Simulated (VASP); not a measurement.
# Hf2Si (I4/mcm) in VASP: notebook

Hf2Si is run at these levels: PBEsol; tasks: single point.

Everything below comes from runs of VASP 6.6.1. Logs are shortened: lines on timing, memory, paths and dates and some standing lists are left out, and cuts for length are marked.

### Step 1. The cell of the first run

The structure is tetragonal, space group I4/mcm (No. 140). Conventional cell: a = 6.185 Å, b = 6.185 Å, c = 5.143 Å, α = 90.00°, β = 90.00°, γ = 90.00°. Within 3.5 Å of Hf (site symmetry m2m) lie 4 Si at 2.66 Å and 11 Hf at 2.74 to 3.30 Å. Within 3.4 Å of Si (site symmetry 422) lie 2 Si at 2.57 Å and 8 Hf at 2.66 Å.

### Step 2. Single point, PBEsol

Input file INCAR:

```
SYSTEM = Hf2Si
PREC = Accurate
ENCUT = 500
EDIFF = 1E-6
ISMEAR = 1
SIGMA = 0.15
LREAL = .False.
LASPH = .True.
NELM = 120
ALGO = Normal
ISIF = 2
LWAVE = .False.
LCHARG = .True.
GGA = PS
LELF = .True.
LVHAR = .True.
NBANDS = 33
GGA_COMPAT = .False.
```

Input file KPOINTS:

```
Automatic mesh
0
Gamma
  12 12 12
  0 0 0
```

Input file POSCAR:

```
Hf2Si
1.0
   -3.0925596410      3.0925596410      2.5716076326
    3.0925596410     -3.0925596410      2.5716076326
    3.0925596410      3.0925596410     -2.5716076326
Hf Si
4 2
Direct
    0.8432528484      0.6567471516      0.5000000000
    0.3432528484      0.8432528484      0.1865056968
    0.1567471516      0.3432528484      0.5000000000
    0.6567471516      0.1567471516      0.8134943033
    0.7500000000      0.7500000000      0.0000000000
    0.2500000000      0.2500000000      0.0000000000
```

Potentials or basis: VASP PAW PBE potentials, release 64 (Hf_pv, Si).

Run with:

```bash
> cat potpaw_PBE.64/Hf_pv/POTCAR potpaw_PBE.64/Si/POTCAR > POTCAR
> mpirun -np 1 vasp_std > vasp.out
```

OUTCAR:

```text
SYSTEM = Hf2Si
   PREC = Accurate
   ENCUT = 500
   EDIFF = 1E-6
   ISMEAR = 1
   LREAL = .False.
   LASPH = .True.
   NELM = 120
   ISIF = 2
   GGA = PS

 ion  position               nearest neighbor table
   1  0.843  0.657  0.500-   6 2.66   6 2.66   5 2.66   5 2.66   3 2.74   3 3.05   3 3.05   4 3.22
                             2 3.22   2 3.22   4 3.22   4 3.30   2 3.30   2 3.30   4 3.30
   2  0.343  0.843  0.187-   5 2.66   6 2.66   6 2.66   5 2.66   4 2.74   4 3.05   4 3.05   3 3.22
                             1 3.22   1 3.22   3 3.22   3 3.30   1 3.30   1 3.30   3 3.30
   3  0.157  0.343  0.500-   5 2.66   5 2.66   6 2.66   6 2.66   1 2.74   1 3.05   1 3.05   4 3.22
                             2 3.22   2 3.22   4 3.22   4 3.30   2 3.30   2 3.30   4 3.30
   4  0.657  0.157  0.813-   5 2.66   6 2.66   6 2.66   5 2.66   2 2.74   2 3.05   2 3.05   1 3.22
                             3 3.22   3 3.22   1 3.22   1 3.30   3 3.30   1 3.30   3 3.30
   5  0.750  0.750  0.000-   6 2.57   6 2.57   4 2.66   4 2.66   3 2.66   3 2.66   1 2.66   2 2.66
                             2 2.66   1 2.66
   6  0.250  0.250  0.000-   5 2.57   5 2.57   4 2.66   4 2.66   1 2.66   1 2.66   3 2.66   3 2.66
                             2 2.66   2 2.66

  LATTYP: Found a body centered tetragonal cell.
 ALAT       =     6.1851192820
 C/A-ratio  =     0.8315466575

  Lattice vectors:

 A1 = (  -3.0925596410,   3.0925596410,   2.5716076326)
 A2 = (   3.0925596410,  -3.0925596410,   2.5716076326)
 A3 = (   3.0925596410,   3.0925596410,  -2.5716076326)

Analysis of symmetry for initial positions (statically):
=====================================================================
 Subroutine PRICEL returns:
 Original cell was already a primitive cell.

 Routine SETGRP: Setting up the symmetry group for a
 body centered tetragonal supercell.

 Subroutine GETGRP returns: Found 16 space group operations
 (whereof  8 operations were pure point group operations)
 out of a pool of 16 trial point group operations.

The static configuration has the point symmetry C_4h.
 The point group associated with its full space group is D_4h.

Analysis of symmetry for dynamics (positions and initial velocities):
=====================================================================
 Subroutine PRICEL returns:
 Original cell was already a primitive cell.

 Routine SETGRP: Setting up the symmetry group for a
 body centered tetragonal supercell.

 Subroutine GETGRP returns: Found 16 space group operations
 (whereof  8 operations were pure point group operations)
 out of a pool of 16 trial point group operations.

The dynamic configuration has the point symmetry C_4h.
 The point group associated with its full space group is D_4h.

 Subroutine INISYM returns: Found 16 space group operations
 (whereof  8 operations are pure point group operations),
 and found     1 'primitive' translations

----------------------------------------------------------------------------------------

                                     Primitive cell

  volume of cell :      98.3787

  direct lattice vectors                    reciprocal lattice vectors
    -3.092559641  3.092559641  2.571607633     0.000000000  0.161678369  0.194430905
     3.092559641 -3.092559641  2.571607633     0.161678369  0.000000000  0.194430905
     3.092559641  3.092559641 -2.571607633     0.161678369  0.161678369  0.000000000

  length of vectors
     5.073560494  5.073560494  5.073560494     0.252870070  0.252870070  0.228647743

  position of ions in fractional coordinates (direct lattice)
     0.843252848  0.656747152  0.500000000
     0.343252848  0.843252848  0.186505697
     0.156747152  0.343252848  0.500000000
     0.656747152  0.156747152  0.813494303
     0.750000000  0.750000000  0.000000000
     0.250000000  0.250000000  0.000000000

  ion indices of the primitive-cell ions
   primitive index   ion index
                 1           1
                 2           2
                 3           3
                 4           4
                 5           5
                 6           6

----------------------------------------------------------------------------------------

 KPOINTS: Automatic mesh

Automatic generation of k-mesh.
 Grid dimensions read from file:
 generate k-points for:   12   12   12

 Generating k-lattice:

  Cartesian coordinates                     Fractional coordinates (reciprocal lattice)
     0.000000000  0.013473197  0.016202575     0.083333333 -0.000000000  0.000000000
     0.013473197  0.000000000  0.016202575    -0.000000000  0.083333333  0.000000000
     0.013473197  0.013473197  0.000000000     0.000000000  0.000000000  0.083333333

  Length of vectors
     0.021072506  0.021072506  0.019053979

  Shift w.r.t. Gamma in fractional coordinates (k-lattice)
     0.000000000  0.000000000  0.000000000

 Subroutine IBZKPT returns following result:
 ===========================================

 Found    163 irreducible k-points:

 Following reciprocal coordinates:
            Coordinates               Weight
  0.000000  0.000000  0.000000      1.000000
  0.083333 -0.000000  0.000000      8.000000
  0.166667  0.000000 -0.000000      8.000000
  0.250000  0.000000 -0.000000      8.000000
  0.333333  0.000000 -0.000000      8.000000
  0.416667  0.000000 -0.000000      8.000000
[... 16 lines left out ...]
  0.500000  0.166667 -0.000000     16.000000
 -0.416667  0.166667 -0.000000     16.000000
 [... further k-points ...]
   k-points           NKPTS =    163   k-points in BZ     NKDIM =    163   number of bands    NBANDS=     33
   number of dos      NEDOS =    301   number of ions     NIONS =      6
   total plane-waves  NPLWV =  64000
   dimension x,y,z NGX =    40 NGY =   40 NGZ =   40
   dimension x,y,z NGXF=    80 NGYF=   80 NGZF=   80
   ions per type =               4   2
   NGX,Y,Z   is equivalent  to a cutoff of  13.11, 13.11, 13.11 a.u.
   NGXF,Y,Z  is equivalent  to a cutoff of  26.21, 26.21, 26.21 a.u.
 SYSTEM =  Hf2Si
   PREC   = accura    normal or accurate (medium, high low for compatibility)
   ISTART =      0    job   : 0-new  1-cont  2-samecut
   ICHARG =      2    charge: 1-file 2-atom 10-const
   ISPIN  =      1    spin polarized calculation?
   LNONCOLLINEAR =      F non collinear calculations
   LSORBIT =      F    spin-orbit coupling
   LASPH  =      T    aspherical Exc in radial PAW
   ENCUT  =  500.0 eV  36.75 Ry    6.06 a.u.   9.25  9.25  9.25*2*pi/ulx,y,z
   NELM   =    120;   NELMIN=  2; NELMDL= -5     # of ELM steps
   EDIFF  = 0.1E-05   stopping-criterion for ELM
   LREAL  =      F    real-space projection
   EDIFFG = 0.1E-04   stopping-criterion for IOM
   NSW    =      0    number of steps for IOM
   IBRION =     -1    ionic relax: 0-MD 1-quasi-New 2-CG
   NFREE  =      0    steps in history (QN), initial steepest desc. (CG)
   ISIF   =      2    stress and relaxation
   ISYM   =      2    0-nonsym 1-usesym 2-fastsym
   POTIM  = 0.5000    time-step for ionic-motion
   TEBEG  =    0.0;   TEEND  =   0.0 temperature during run
   PSTRESS=    0.0 pullay stress
   NELECT =      48.0000    total number of electrons
   NUPDOWN=      -1.0000    fix difference up-down
   EMIN   =  10.00;   EMAX   =-10.00  energy-range for DOS
   EFERMI =   0.00;   METHOD = LEGACY
   ISMEAR =     1;   SIGMA  =   0.15  broadening in eV -4-tet -1-fermi 0-gaus
   EFERMI_NEDOS =   21; number of points for ismear=-14 and -15
   IALGO  =     38    algorithm
   IMIX   =      4    mixing-type and parameters
     AMIX     =   0.40;   BMIX     =  1.00
     AMIX_MAG =   1.60;   BMIX_MAG =  1.00
  volume/ion in A,a.u.               =      16.40       110.65
  Fermi-wavevector in a.u.,A,eV,Ry     =   1.288808  2.435494 22.599638  1.661027
  Thomas-Fermi vector in A             =   2.420739
   LORBIT       =      0    0 simple, 1 ext, 2 COOP (PROOUT), +10 PAW based schemes
   GGA     = PS    functional components
   LHFCALC =     F    Hartree Fock is set to
   AEXX    =    0.0000 exact exchange contribution
   IVDW    =     0    specifies the selected vdW correction
   LEPSILON=     F    determine dielectric tensor
   LRPA    =     F    only Hartree local field effects (RPA)
 non-spin polarized calculation
 Methfessel and Paxton  Order N= 1 SIGMA  =   0.15
  energy-cutoff  :      500.00
  volume of cell :       98.38
 maximum number of plane-waves:      2537
 NGX is ok and might be reduce to    40

 number of electron      48.0000007 magnetization

 Free energy of the ion-electron system (eV)
  ---------------------------------------------------
  ext. energy  EPLUGINS =         0.00000000
  ---------------------------------------------------
  free energy    TOTEN  =       -57.62833578 eV

  energy without entropy =      -57.62772678  energy(sigma->0) =      -57.62813278

 E-fermi :   6.8867     XC(G=0): -12.2012

 val. band max:        6.8847708427   @ k =  -0.2500  -0.3333   0.2500
 cond. band min:       6.8896820737   @ k =  -0.2500  -0.3333   0.2500
 fundamental gap:      0.0049112310
 Fermi energy:         6.8867295693

 k-point     1 :       0.0000    0.0000    0.0000
  band No.  band energies     occupation
      1     -23.1623      2.00000
      2     -23.0741      2.00000
      3     -22.8714      2.00000
      4     -22.8714      2.00000
      5     -22.7931      2.00000
      6     -22.7931      2.00000
[... 25 lines left out ...]
     32      10.7709      0.00000
     33      12.1282      0.00000

 k-point     2 :       0.0833   -0.0000    0.0000
  band No.  band energies     occupation
      1     -23.1704      2.00000
      2     -23.0774      2.00000
      3     -22.8897      2.00000
      4     -22.8840      2.00000
      5     -22.7781      2.00000
      6     -22.7639      2.00000
[... 25 lines left out ...]
     32      11.0544      0.00000
     33      12.2842      0.00000
[... 754 lines left out ...]
     32      11.5611      0.00000
     33      11.8639      0.00000

 k-point    24 :      -0.4167    0.1667   -0.0000
  band No.  band energies     occupation
      1     -23.1830      2.00000
      2     -23.1381      2.00000
      3     -22.9370      2.00000
      4     -22.8247      2.00000
      5     -22.7564      2.00000
      6     -22.6865      2.00000
[... 25 lines left out ...]
     32      11.7421      0.00000
     33      11.9665      0.00000

 [... further k-points ...]

------------------------ aborting loop because EDIFF is reached ----------------------------------------

  FORCE on cell =-STRESS in cart. coord.  units (eV):
  Direction    XX          YY          ZZ          XY          YZ          ZX
  --------------------------------------------------------------------------------------
  -------------------------------------------------------------------------------------
  Total       13.3189865     13.3189865      7.0721736      0.0000000     -0.0000000      0.0000000
  in kB      216.9106594    216.9106594    115.1761694      0.0000000     -0.0000000      0.0000000
  external PRESSURE =     182.9991627 kB  Pullay stress =       0.0000000 kB

 VOLUME and BASIS-vectors are now :
 -----------------------------------------------------------------------------
  energy-cutoff  :      500.00
  volume of cell :       98.38
      direct lattice vectors                 reciprocal lattice vectors
    -3.092559641  3.092559641  2.571607633     0.000000000  0.161678369  0.194430905
     3.092559641 -3.092559641  2.571607633     0.161678369  0.000000000  0.194430905
     3.092559641  3.092559641 -2.571607633     0.161678369  0.161678369  0.000000000

 POSITION                                       TOTAL-FORCE (eV/Angst)
 -----------------------------------------------------------------------------------
      0.96950      2.12306      2.57161        -0.046829      0.046829     -0.000000
      2.12306     -0.96950      2.57161         0.046829      0.046829     -0.000000
      2.12306      0.96950      0.00000         0.046829     -0.046829     -0.000000
      0.96950      4.06206     -0.00000        -0.046829     -0.046829      0.000000
      0.00000      0.00000      3.85741         0.000000      0.000000     -0.000000
      0.00000      0.00000      1.28580         0.000000      0.000000     -0.000000
 -----------------------------------------------------------------------------------
    total drift:                               -0.000000     -0.000000      0.000000

  FREE ENERGIE OF THE ION-ELECTRON SYSTEM (eV)
  ---------------------------------------------------
  free  energy   TOTEN  =       -57.6283357751 eV

  energy  without entropy=      -57.6277267850  energy(sigma->0) =      -57.62813278
```

Wall time 14 min (1 thread of Oxide Virtual Turin-like, shared host); peak memory 0.48 GiB.

Results:

| Quantity | Value |
| --- | --- |
| Free energy | -57.6283 eV |
| Pressure | 18.3 GPa |
| Largest force | 0.066 eV/Å |
| Band gap on the k mesh | zero (bands 24 and 25 overlap by 1.01 eV) |

Forces in eV/Å, atoms in the order of the input:
```
Hf  -0.047  0.047  0.000
Hf   0.047  0.047  0.000
Hf   0.047 -0.047  0.000
Hf  -0.047 -0.047  0.000
Si   0.000  0.000  0.000
Si   0.000  0.000  0.000
```

Stress tensor (GPa, compression positive):
```
21.69  0.00  0.00
 0.00 21.69  0.00
 0.00  0.00 11.52
```

Caveat: the stress differs along the axes, from 12 to 22 GPa; the PAW data sets were made with another functional, which shifts forces and pressure a little; spin-orbit coupling is left out, which moves the levels of the heavy elements.

### Step 3. Single point, PBEsol

This run uses another cell than the first one, of 19.03 Å³/atom.

INCAR, as its differences from that of step 2:

```diff
@@ -4,3 +4,3 @@
 EDIFF = 1E-6
-ISMEAR = 1
+ISMEAR = 0
 SIGMA = 0.15
```

KPOINTS is that of step 2.

POSCAR, as its differences from that of step 2:

```diff
@@ -2,5 +2,5 @@
 1.0
-   -3.0925596410      3.0925596410      2.5716076326
-    3.0925596410     -3.0925596410      2.5716076326
-    3.0925596410      3.0925596410     -2.5716076326
+   -3.4180922348      3.4180922348      2.4430272510
+    3.4180922348     -3.4180922348      2.4430272510
+    3.4180922348      3.4180922348     -2.4430272510
 Hf Si
```

Potentials or basis: VASP PAW PBE potentials, release 64 (Hf_pv, Si).

Run with:

```bash
> cat potpaw_PBE.64/Hf_pv/POTCAR potpaw_PBE.64/Si/POTCAR > POTCAR
> mpirun -np 1 vasp_std > vasp.out
```

Run time: 12 min. Hardware: 1 thread of Oxide Virtual Turin-like, shared host; peak memory 0.53 GiB.

It converged, with:

```yaml
Free_energy: -57.7514 eV
Pressure: -5.6 GPa
Largest_force: 0.218 eV/Å
Band_gap_on_the_k_mesh: zero (bands 24 and 25 overlap by 0.62 eV)
```

Forces on the atoms (eV/Å):
```
Hf  -0.154  0.154  0.000
Hf   0.154  0.154  0.000
Hf   0.154 -0.154  0.000
Hf  -0.154 -0.154  0.000
Si   0.000  0.000  0.000
Si   0.000  0.000  0.000
```

Stress tensor (GPa, compression positive):
```
-12.02   0.00   0.00
  0.00 -12.02   0.00
  0.00   0.00   7.24
```

Levels at points of the mesh, in eV from the Fermi level:
```
           k point  band 20  band 21  band 22  band 23  band 24  band 25  band 26  band 27  band 28  band 29
(0.00, 0.00, 0.00)    -1.54    -1.24    -0.98    -0.98    -0.67     1.74     1.84     1.84     1.92     2.19
(0.50, 0.00, 0.00)    -1.28    -0.64    -0.64    -0.39    -0.39     0.19     0.19     1.94     1.94     2.92
(0.50, 0.50, 0.00)    -2.05    -1.71    -1.12    -0.95    -0.18     0.80     1.42     1.73     1.93     3.02
(0.50, 0.50, 0.50)    -1.79    -1.09    -0.73    -0.35    -0.14    -0.14     0.47     0.90     1.09     1.64
```

Caveat: the stress differs along the axes, from -12 to 7 GPa; the PAW data sets were made with another functional, which shifts forces and pressure a little; spin-orbit coupling is left out, which moves the levels of the heavy elements.
